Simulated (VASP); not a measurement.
Ba6Ti6H2O19, 33 atoms in the cell. The cell holds a slab with vacuum, 33 atoms: a = 6.934 Å, b = 5.690 Å, c = 20.990 Å, α = 90.00°, β = 90.00°, γ = 90.00°. 

- Program: VASP 6.6.1
- Task: single point
- Functional: PBE
- Dispersion: D3(BJ)
- Potentials or basis: VASP PAW PBE potentials, release 64 (Ba_sv, Ti_sv, O, H)
- Cutoff: 520 eV
- k mesh: 2 × 2 × 1
- Occupations: gaussian, width 0.02 eV
- Spin: no spin polarisation
- Dipole correction: no
- Further INCAR settings: LREAL = Auto; ALGO = Normal; EDIFF = 1e-06; NBANDS = 146

Potentials or basis: VASP PAW PBE potentials, release 64 (Ba_sv, Ti_sv, O, H).

Run with:

```bash
$ cat potpaw_PBE.64/Ba_sv/POTCAR potpaw_PBE.64/Ti_sv/POTCAR potpaw_PBE.64/O/POTCAR potpaw_PBE.64/H/POTCAR > POTCAR
$ mpirun -np 1 vasp_std > vasp.out
```

Hardware: 1 × NVIDIA H100 80GB with 1 thread of Intel Xeon 8481C, on a shared host.

Question: How long does it take, and how much memory?

Answer: Run time: 2.2 min on 1 × NVIDIA H100 80GB with 1 thread of Intel Xeon 8481C, on a shared host, peak memory 1.6 GiB. Counts: scf iterations 40, k points 4.
